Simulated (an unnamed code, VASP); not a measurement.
# NaTaO2: VASP beside the unnamed code

```
Na Ta O
1.0
    -2.42789    2.42789    2.45002
     2.42789   -2.42789    2.45002
     2.42789    2.42789   -2.45002
Na Ta O
1 1 2
Direct
  0.00000 0.00000 0.00000
  0.50000 0.50000 0.00000
  0.50000 0.00000 0.50000
  0.00000 0.50000 0.50000
```

Alike in both runs: task single point; functional PBE; k mesh 6 × 6 × 6; occupations gaussian, width 0.1 eV; collinear spin.

```csv
,VASP,unnamed code
version,VASP 6.6.1,unnamed code
potentials or method,"VASP PAW PBE potentials, release 64 (Na_pv, Ta_pv, O)","scalar-relativistic, plane waves, PAW"
plane-wave cutoff (eV),520,420
valence electrons in the cell,30,34
```

The unnamed code gave:

```
gap on the k mesh at the Fermi level (eV)                     : none
pressure (GPa)                                                : -11.4
traceless stress, the component that is largest in VASP (GPa) : 67.45
net moment per atom (μB)                                      : 0.49
size of the moment on the site where the two differ most (μB) : 1.21
```

Task: Which values does VASP return?

Result: gap on the k mesh at the Fermi level (eV): none; pressure (GPa): -11.3; traceless stress, the component that is largest in VASP (GPa): 67.42; net moment per atom (μB): 0.49; size of the moment on the site where the two differ most (μB): 1.64.

Site moments also hang on the region over which each program counts them. A gap of «none» marks a metal or a gap that the smearing closes. VASP's potentials hold 30 valence electrons a cell and the unnamed code's 34, so a difference there can come from the potentials and not from the codes.

Neither program's run includes spin-orbit coupling.

How long it took:

|  | VASP | unnamed code |
| --- | --- | --- |
| wall time | not given | 8.2 s |
| run on | 1 core | 1 thread |
| processor | Intel Xeon 6975P-C (Granite Rapids) | AMD EPYC 7R43 (Zen 3) |
| launch command | `mpirun -np 1 vasp_std > vasp.out` | `dft run input.yaml --threads 1 --pin off --max-ram 2560MiB --backend cpu --events-out ev --progress --plain --runs-dir out` |

Each time is that of a single run on a shared host, so it is rough. A run may also have computed things that aren't shown. The unnamed code was a development build. These times show the scale of the cost.
